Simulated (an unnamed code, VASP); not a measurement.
**Fe3Ge in VASP and in the unnamed code**

Contents of INCAR:

```
SYSTEM = Fe3Ge
PREC = Accurate
ENCUT = 600
EDIFF = 1E-6
ISMEAR = -1
SIGMA = 0.05
LREAL = .False.
LASPH = .True.
NELM = 200
ALGO = Normal
ISIF = 2
LWAVE = .False.
LCHARG = .False.
ISPIN = 2
MAGMOM = 0 3 3 3
LORBIT = 11
LMAXMIX = 4
GGA = PS
NBANDS = 43
GGA_COMPAT = .False.
```

KPOINTS

```
Automatic mesh
0
Gamma
  8 8 8
  0 0 0
```

Contents of POSCAR:

```
Fe3Ge
1.0
    0.0000000000      2.8562856173      2.8562856173
    2.8562856173      0.0000000000      2.8562856173
    2.8562856173      2.8562856173      0.0000000000
Ge Fe
1 3
Direct
    0.0000000000      0.0000000000      0.0000000000
    0.7500000000      0.7500000000      0.7500000000
    0.2500000000      0.2500000000      0.2500000000
    0.5000000000      0.5000000000      0.5000000000
```

input.yaml

```yaml
crystal:
  lattice:
    - [0.0, 2.8562856173, 2.8562856173]
    - [2.8562856173, 0.0, 2.8562856173]
    - [2.8562856173, 2.8562856173, 0.0]
  atoms:
    - { symbol: Ge, position: [0.0, 0.0, 0.0] }
    - { symbol: Fe, position: [0.75, 0.75, 0.75], spin: 3.0 }
    - { symbol: Fe, position: [0.25, 0.25, 0.25], spin: 3.0 }
    - { symbol: Fe, position: [0.5, 0.5, 0.5], spin: 3.0 }
hamiltonian:
  xc: pbesol
  pseudopotentials: { kind: paw }
magnetization:
  spin_polarized: true
kpoints:
  mp_grid: { grid: [8, 8, 8] }
scf:
  occupations: { method: fermi_dirac, width: 0.05 }
output:
  forces: true
  stress: true
  eigenvalues: true
  write_density: true
  write_potential: true
  elf: true
  volumetric_format: npy
```

Alike in both runs: task single point; functional PBEsol; k mesh 8 × 8 × 8; occupations fermi-dirac, width 0.05 eV; collinear spin.

|  | VASP | unnamed code |
| --- | --- | --- |
| version | VASP 6.6.1 | unnamed code |
| potentials or method | VASP PAW PBE potentials, release 64 (Ge_d, Fe_sv) | unnamed-code PAW |
| plane-wave cutoff (eV) | 600 | 420 |
| valence electrons in the cell | 62 | 62 |

|  | VASP | unnamed code | unnamed code less VASP |
| --- | --- | --- | --- |
| gap on the k mesh at the Fermi level (eV) | none | none | - |
| pressure (GPa) | -11.0 | -8.6 | +2.31 |
| net moment per atom (μB) | 1.32 | 1.32 | -0.003 |
| size of the moment on the site where the two differ most (μB) | 2.50 | 2.56 | +0.063 |

VASP's potentials were made for PBE, not for PBEsol. Site moments also hang on the region over which each program counts them. A gap of «none» marks a metal or a gap that the smearing closes.

Cost of the runs:

- unnamed code: 8.4 s of wall time on 1 thread of an Intel Xeon at 2.3 GHz, started by `dft run input.yaml --threads 1 --pin off --max-ram 3584MiB --backend cpu --events-out ev --progress --plain --runs-dir out`.

Each run was timed once on a host shared with other jobs, which can slow it. A run may also have computed things that aren't shown. The unnamed code was a development build. These times show the scale of the cost.
